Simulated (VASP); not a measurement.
# Mg3CdSe4 (P-4m2) in VASP: relaxation of cell and atoms with PBE

Aim: the relaxation of cell and atoms of Mg3CdSe4 with PBE.

All numbers are computed with VASP 6.6.1; they aren't measurements. Logs are shortened: lines on timing, memory, paths and dates and some standing lists are left out, and cuts for length are marked.

### 1 The cell of the first run

The structure is tetragonal, space group P-4m2 (No. 115). Conventional cell: a = 4.285 Å, b = 4.285 Å, c = 11.997 Å, α = 90.00°, β = 90.00°, γ = 90.00°. Within 3.4 Å of Mg (site symmetry 2mm) lie 4 Se at 2.59 to 2.60 Å. Mg (site symmetry -4m2) has 4 Se at 2.60 Å within 3.4 Å. Within 3.5 Å of Cd (site symmetry -4m2) lie 4 Se at 2.67 Å. Within 3.4 Å of Se (site symmetry 2mm) lie 4 Mg at 2.60 Å. Se (site symmetry 2mm) has 2 Mg at 2.59 Å and 2 Cd at 2.67 Å within 3.4 Å.

### 2 Relaxation of cell and atoms, PBE

File INCAR:

```
  PREC = Accurate
  ENCUT = 600
  EDIFF = 1E-7
  ISMEAR = 0
  SIGMA = 0.02
  LREAL = F
  LASPH = T
  NELM = 60
  ALGO = Normal
  ISIF = 3
  LWAVE = F
  LCHARG = F
  GGA = PE
  IBRION = 2
  NSW = 100
  EDIFFG = -0.01
```

File KPOINTS:

```
regular mesh
0
Gamma
  6 6 4
```

File POSCAR:

```
Mg3CdSe4
1.0
    4.2849250176      0.0000000000      0.0000000000
    0.0000000000      4.2849250176      0.0000000000
    0.0000000000      0.0000000000     11.9972959853
Mg Cd Se
3 1 4
Direct
    0.0000000000      0.0000000000      0.7545854929
    0.5000000000      0.5000000000      0.0000000000
    0.0000000000      0.0000000000      0.2454145071
    0.5000000000      0.5000000000      0.5000000000
    0.5000000000      0.0000000000      0.1227152128
    0.0000000000      0.5000000000      0.3666313236
    0.5000000000      0.0000000000      0.6333686764
    0.0000000000      0.5000000000      0.8772847872
```

Potentials or basis: VASP PAW PBE potentials, release 64 (Mg, Cd, Se).

Command:

```
$ cat potpaw_PBE.64/Mg/POTCAR potpaw_PBE.64/Cd/POTCAR potpaw_PBE.64/Se/POTCAR > POTCAR
$ mpirun -np 1 vasp_std > vasp.out
```

OUTCAR:

```text
PREC = Accurate
   ENCUT = 600
   EDIFF = 1E-7
   ISMEAR = 0
   LREAL = F
   LASPH = T
   NELM = 60
   ISIF = 3
   GGA = PE
   IBRION = 2
   NSW = 100
   EDIFFG = -0.01

 ion  position               nearest neighbor table
   1  0.000  0.000  0.755-   7 2.59   7 2.59   8 2.60   8 2.60
   2  0.500  0.500  0.000-   5 2.60   8 2.60   5 2.60   8 2.60
   3  0.000  0.000  0.245-   6 2.59   6 2.59   5 2.60   5 2.60
   4  0.500  0.500  0.500-   6 2.67   7 2.67   7 2.67   6 2.67
   5  0.500  0.000  0.123-   3 2.60   3 2.60   2 2.60   2 2.60
   6  0.000  0.500  0.367-   3 2.59   3 2.59   4 2.67   4 2.67
   7  0.500  0.000  0.633-   1 2.59   1 2.59   4 2.67   4 2.67
   8  0.000  0.500  0.877-   1 2.60   1 2.60   2 2.60   2 2.60

  LATTYP: Found a simple tetragonal cell.
 ALAT       =     4.2849250176
 C/A-ratio  =     2.7998846972

  Lattice vectors:

 A1 = (   4.2849250176,   0.0000000000,   0.0000000000)
 A2 = (   0.0000000000,   4.2849250176,   0.0000000000)
 A3 = (   0.0000000000,   0.0000000000,  11.9972959853)

Analysis of symmetry for initial positions (statically):
=====================================================================
 Subroutine PRICEL returns:
 Original cell was already a primitive cell.

 Routine SETGRP: Setting up the symmetry group for a
 simple tetragonal supercell.

 Subroutine GETGRP returns: Found  8 space group operations
 (whereof  8 operations were pure point group operations)
 out of a pool of 16 trial point group operations.

The static configuration has the point symmetry D_2d.

Analysis of symmetry for dynamics (positions and initial velocities):
=====================================================================
 Subroutine PRICEL returns:
 Original cell was already a primitive cell.

 Routine SETGRP: Setting up the symmetry group for a
 simple tetragonal supercell.

 Subroutine GETGRP returns: Found  8 space group operations
 (whereof  8 operations were pure point group operations)
 out of a pool of 16 trial point group operations.

The dynamic configuration has the point symmetry D_2d.

 Subroutine INISYM returns: Found  8 space group operations
 (whereof  8 operations are pure point group operations),
 and found     1 'primitive' translations

----------------------------------------------------------------------------------------

                                     Primitive cell
[... 110 lines left out ...]
   ISYM   =      2    0-nonsym 1-usesym 2-fastsym
   POTIM  = 0.5000    time-step for ionic-motion
   TEBEG  =    0.0;   TEEND  =   0.0 temperature during run
   PSTRESS=    0.0 pullay stress
   NELECT =      42.0000    total number of electrons
   NUPDOWN=      -1.0000    fix difference up-down
   EMIN   =  10.00;   EMAX   =-10.00  energy-range for DOS
   EFERMI =   0.00;   METHOD = LEGACY
   ISMEAR =     0;   SIGMA  =   0.02  broadening in eV -4-tet -1-fermi 0-gaus
   EFERMI_NEDOS =   21; number of points for ismear=-14 and -15
   IALGO  =     38    algorithm
   IMIX   =      4    mixing-type and parameters
     AMIX     =   0.40;   BMIX     =  1.00
     AMIX_MAG =   1.60;   BMIX_MAG =  1.00
  volume/ion in A,a.u.               =      27.53       185.81
  Fermi-wavevector in a.u.,A,eV,Ry     =   0.942254  1.780602 12.079832  0.887843
  Thomas-Fermi vector in A             =   2.069845
   LORBIT       =      0    0 simple, 1 ext, 2 COOP (PROOUT), +10 PAW based schemes
   GGA     = PE    functional components
   LHFCALC =     F    Hartree Fock is set to
   AEXX    =    0.0000 exact exchange contribution
   IVDW    =     0    specifies the selected vdW correction
   LEPSILON=     F    determine dielectric tensor
   LRPA    =     F    only Hartree local field effects (RPA)
 conjugate gradient relaxation of ions
 non-spin polarized calculation
 Gauss-broadening in eV      SIGMA  =   0.02
  energy-cutoff  :      600.00
  volume of cell :      220.28
 maximum number of plane-waves:      7379
 NGX is ok and might be reduce to    36

--------------------------------------- Ionic step        1  -------------------------------------------

 number of electron      41.9999999 magnetization

 Free energy of the ion-electron system (eV)
  ---------------------------------------------------
  ext. energy  EPLUGINS =         0.00000000
  ---------------------------------------------------
  free energy    TOTEN  =       -28.03922644 eV

  energy without entropy =      -28.03922644  energy(sigma->0) =      -28.03922644

------------------------ aborting loop because EDIFF is reached ----------------------------------------

  FORCE on cell =-STRESS in cart. coord.  units (eV):
  Direction    XX          YY          ZZ          XY          YZ          ZX
  --------------------------------------------------------------------------------------
  -------------------------------------------------------------------------------------
  Total        0.1458459      0.1458459      0.2568473      0.0000000      0.0000000     -0.0000000
  in kB        1.0608036      1.0608036      1.8681672      0.0000000      0.0000000     -0.0000000
  external PRESSURE =       1.3299248 kB  Pullay stress =       0.0000000 kB
[... 113 lines left out ...]
--------------------------------------- Ionic step        4  -------------------------------------------

 number of electron      41.9999998 magnetization

 Free energy of the ion-electron system (eV)
  ---------------------------------------------------
  ext. energy  EPLUGINS =         0.00000000
  ---------------------------------------------------
  free energy    TOTEN  =       -28.03961369 eV

  energy without entropy =      -28.03961369  energy(sigma->0) =      -28.03961369

 E-fermi :   0.6808     XC(G=0):  -8.2412

 val. band max:        0.5962845648   @ k =   0.0000   0.0000   0.0000
 cond. band min:       2.4621718328   @ k =   0.0000   0.0000   0.0000
 fundamental gap:      1.8658872679
 Fermi energy:         0.6807563345

 k-point     1 :       0.0000    0.0000    0.0000
  band No.  band energies     occupation
      1     -11.2060      2.00000
      2     -10.9564      2.00000
      3     -10.8571      2.00000
      4     -10.5278      2.00000
      5      -6.6777      2.00000
      6      -6.6777      2.00000
[... 685 lines left out ...]
     25       5.0596      0.00000
     26       6.5587      0.00000

 [... further k-points ...]

------------------------ aborting loop because EDIFF is reached ----------------------------------------

  FORCE on cell =-STRESS in cart. coord.  units (eV):
  Direction    XX          YY          ZZ          XY          YZ          ZX
  --------------------------------------------------------------------------------------
  -------------------------------------------------------------------------------------
  Total       -0.0433446     -0.0433446      0.0399676      0.0000000      0.0000000      0.0000000
  in kB       -0.3142655     -0.3142655      0.2897811      0.0000000      0.0000000      0.0000000
  external PRESSURE =      -0.1129166 kB  Pullay stress =       0.0000000 kB
[... 23 lines left out ...]
  FREE ENERGIE OF THE ION-ELECTRON SYSTEM (eV)
  ---------------------------------------------------
  free  energy   TOTEN  =       -28.0396136937 eV

  energy  without entropy=      -28.0396136937  energy(sigma->0) =      -28.03961369

 reached required accuracy - stopping structural energy minimisation
```

OSZICAR:

```text
N       E                     dE             d eps       ncg     rms          rms(c)
DAV:   1     0.254580483780E+03    0.25458E+03   -0.18542E+04  1560   0.150E+03
DAV:   2    -0.824627832915E+01   -0.26283E+03   -0.25670E+03  1982   0.265E+02
DAV:   3    -0.292679415246E+02   -0.21022E+02   -0.20977E+02  1822   0.771E+01
DAV:   4    -0.295615900763E+02   -0.29365E+00   -0.29336E+00  1966   0.972E+00
[... 29 lines left out ...]
DAV:   1    -0.280396436544E+02   -0.87112E-04   -0.24738E-03  1596   0.282E-01    0.310E-02
DAV:   2    -0.280396231701E+02    0.20484E-04   -0.32385E-05  1784   0.407E-02    0.175E-02
DAV:   3    -0.280396138013E+02    0.93688E-05   -0.13705E-05  1944   0.230E-02    0.580E-03
DAV:   4    -0.280396136638E+02    0.13752E-06   -0.22859E-06  1856   0.901E-03    0.273E-03
DAV:   5    -0.280396136937E+02   -0.29920E-07   -0.10456E-07   994   0.182E-03
   4 F= -.28039614E+02 E0= -.28039614E+02  d E =-.571744E-04
```

It took 7.3 min on 1 thread of Intel Xeon Platinum 8259CL at 2.50GHz (Skylake/Cascade Lake), shared host; peak memory 0.51 GiB.

Results:

| Item | Value |
| --- | --- |
| Free energy | -28.0396 eV |
| Relaxed volume | 27.62 Å³/atom |
| Relaxed cell | a = 4.288 Å, b = 4.288 Å, c = 12.021 Å, α = 90.00°, β = 90.00°, γ = 90.00° |
| Space group after relaxing (to 0.1 Å) | P-4m2 (No. 115) |
| Energy gained by relaxing | 0.0 meV/atom |
| Ionic steps | 4 |
| Pressure after relaxing | 0.0 GPa |
| Largest force after relaxing | 0.008 eV/Å |
| Band gap on the k mesh | 1.87 eV |

Forces in eV/Å, atoms in the order of the input:
```
Mg   0.000  0.000  0.008
Mg   0.000  0.000  0.000
Mg   0.000  0.000 -0.008
Cd   0.000  0.000  0.000
Se   0.000  0.000 -0.005
Se   0.000  0.000 -0.001
Se   0.000  0.000  0.001
Se   0.000  0.000  0.005
```

Step by step:
```csv
step,energy change (eV),largest force (eV/Å),pressure (GPa),volume (Å³)
1,0.0000,0.0192,0.13,220.28
2,-0.0003,0.0121,-0.02,221.01
3,-0.0003,0.0122,-0.02,220.99
4,-0.0004,0.0077,-0.01,220.98
```

Final structure:
```
Mg Cd Se
1.0
     4.28759    0.00000    0.00000
     0.00000    4.28759    0.00000
     0.00000    0.00000   12.02051
Mg Cd Se
3 1 4
Direct
  0.00000 0.00000 0.75472
  0.50000 0.50000 0.00000
  0.00000 0.00000 0.24528
  0.50000 0.50000 0.50000
  0.50000 0.00000 0.12269
  0.00000 0.50000 0.36664
  0.50000 0.00000 0.63336
  0.00000 0.50000 0.87731
```
